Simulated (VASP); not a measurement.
A run of VASP 6.6.1 is set up as follows.

The input INCAR:

```
PREC = Accurate ; ENCUT = 500
EDIFF = 1E-6 ; ISMEAR = 0
SIGMA = 0.01 ; LREAL = False
LASPH = True ; NELM = 120
ALGO = Normal ; ISIF = 2
LWAVE = False ; LCHARG = False
GGA = PE ; IVDW = 13
NBANDS = 15 ; GGA_COMPAT = False
```

KPOINTS

```
regular mesh
0
Gamma
  4 4 4
```

POSCAR

```
CsI
1.0
    0.0000000000      4.3710249210      4.3710249210
    4.3710249210      0.0000000000      4.3710249210
    4.3710249210      4.3710249210      0.0000000000
Cs I
1 1
Direct
    0.0000000000      0.0000000000      0.0000000000
    0.2500000000      0.2500000000      0.2500000000
```

Potentials or basis: VASP PAW PBE potentials, release 64 (Cs_sv, I).

Run with:

```sh
$ cat potpaw_PBE.64/Cs_sv/POTCAR potpaw_PBE.64/I/POTCAR > POTCAR
$ mpirun -np 1 vasp_std > vasp.out
```

Q: What does it give for the pressure?

A: -0.2 GPa.

Q: Estimate the dispersion energy per atom.

A: -0.112 eV.

Time and hardware: the PBE+D4 single point behind this (2 atoms in its input) took 55 s on one MPI rank of AMD EPYC 7R13. The host was shared, so the time is rough.
